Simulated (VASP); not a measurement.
A run of VASP 6.6.1 is set up as follows.

File INCAR:

```
SYSTEM = LiC4
PREC = Accurate ; ENCUT = 750
EDIFF = 1E-6 ; ISMEAR = 0
SIGMA = 0.1 ; LREAL = .FALSE.
LASPH = .TRUE. ; NELM = 120
ALGO = Normal ; ISIF = 2
LWAVE = .FALSE. ; LCHARG = .TRUE.
GGA = PE ; LELF = .TRUE.
LVHAR = .TRUE. ; NBANDS = 18
GGA_COMPAT = .FALSE.
```

File KPOINTS:

```
Automatic mesh
0
G
  10 10 16
  0 0 0
```

POSCAR

```
LiC4
1.0
    2.9899472652     -3.1419986465      0.0000000000
    2.9899472652      3.1419986465      0.0000000000
    0.0000000000      0.0000000000      2.3791806887
Li C
1 4
Direct
    0.0000000000      0.0000000000      0.0000000000
    0.6257054087      0.3742945913      0.0000000000
    0.3742945913      0.6257054087      0.0000000000
    0.6653385634      0.6653385634      0.5000000000
    0.3346614366      0.3346614366      0.5000000000
```

Potentials or basis: VASP PAW PBE potentials, release 64 (Li_sv, C).

Run with:

```sh
$ cat potpaw_PBE.64/Li_sv/POTCAR potpaw_PBE.64/C/POTCAR > POTCAR
$ mpirun -np 1 vasp_std > vasp.out
```

Problem. What does it give for the pressure?

Solution. 0.0 GPa.

Problem. Estimate the largest force.

Solution. 0.062 eV/Å.

Problem. Estimate the band gap on the k mesh.

Solution. Zero (an odd number of electrons rules out a gap without spin polarisation).

Forces on the atoms (eV/Å):
```
Li   0.000  0.000  0.000
C    0.000 -0.062  0.000
C    0.000  0.062  0.000
C    0.040  0.000  0.000
C   -0.040  0.000  0.000
```

Caveat: an odd number of electrons without spin polarisation forces a metal; a magnetic or distorted state may lie lower.

Timing: the PBE single point behind this (5 atoms in its input) took 8.3 min of wall time on one MPI rank of Intel Xeon 8259CL. The host was shared with other jobs, which can slow a run.
